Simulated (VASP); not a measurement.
SnSe (wurtzite type):

```
Sn Se
1.0
     4.32465    0.00000    0.00000
    -2.16233    3.74526    0.00000
     0.00000    0.00000    7.04918
Sn Se
2 2
Direct
  0.33333 0.66667 0.00000
  0.66667 0.33333 0.50000
  0.33333 0.66667 0.37600
  0.66667 0.33333 0.87600
```

| Property | Result |
| --- | --- |
| Program | VASP 6.6.1 |
| Task | relaxation of cell and atoms |
| Functional | PBE |
| Potentials or basis | VASP PAW PBE potentials, release 64 (Sn_d, Se) |
| Cutoff | 600 eV |
| k mesh | 9 × 9 × 5 |
| Occupations | fermi-dirac, width 0.08 eV |
| Spin | no spin polarisation |

At the start: pressure 16.5 GPa; volume 28.54 Å³/atom.

Problem. Where does the relaxation end?

Solution. Over 28 steps the energy falls by 476.3 meV/atom and the volume is 34.78 Å³/atom (+21.8 %); space group P6_3mc (No. 186, to 0.1 Å) before and after.

The path:
```csv
step,energy change (eV),largest force (eV/Å),pressure (GPa),volume (Å³)
1,0.0000,0.1030,16.54,114.18
2,-1.4427,0.0024,-2.68,170.11
3,-1.5952,0.0125,0.13,152.55
4,-1.5955,0.0124,-0.05,153.39
5,-1.6002,0.0448,-0.04,153.33
6,-1.6126,0.1559,0.02,153.10
7,-1.6186,0.4498,0.32,152.41
8,-1.6204,0.3284,0.18,152.70
9,-1.6228,0.3362,0.16,152.77
10,-1.6298,0.3612,0.11,152.96
11,-1.6430,0.4148,0.02,153.31
12,-1.6623,0.5404,-0.14,153.83
13,-1.6315,0.8747,-0.12,154.15
14,-1.6607,0.6273,-0.15,153.99
15,-1.6686,0.6163,-0.22,154.07
16,-1.6895,0.5837,-0.45,154.29
17,-1.7162,0.5254,-0.86,154.59
18,-1.6815,0.4269,-1.36,154.67
19,-1.7140,0.5286,-0.96,154.67
20,-1.7490,0.4407,-1.02,153.43
21,-1.8281,0.2223,-1.05,149.74
22,-1.8955,0.0153,-0.57,142.55
23,-1.8983,0.0337,-0.38,141.13
24,-1.8987,0.0393,-0.28,140.45
25,-1.9039,0.0063,0.11,138.75
26,-1.9041,0.0008,0.19,138.37
27,-1.9050,0.0023,0.04,138.95
28,-1.9051,0.0026,0.01,139.11
```

Final structure:
```yaml
crystal:
  lattice:
    - [5.11298, 0.00000, 0.00000]
    - [-2.55649, 4.42797, 0.00000]
    - [0.00000, 0.00000, 6.14420]
  atoms:
    - { symbol: Sn, position: [0.33333, 0.66667, 0.95382] }
    - { symbol: Sn, position: [0.66667, 0.33333, 0.45382] }
    - { symbol: Se, position: [0.33333, 0.66667, 0.42218] }
    - { symbol: Se, position: [0.66667, 0.33333, 0.92218] }
```

Caveat: the volume moved by over 15 % at a fixed basis, so the end points are rough.

The PBE cell relaxation behind this (4 atoms in its input) took 21 min on one MPI rank of AMD EPYC 9R45 (Zen 5). Command: `mpirun -np 1 vasp_std > vasp.out`. The host was shared with other jobs, which can slow a run.
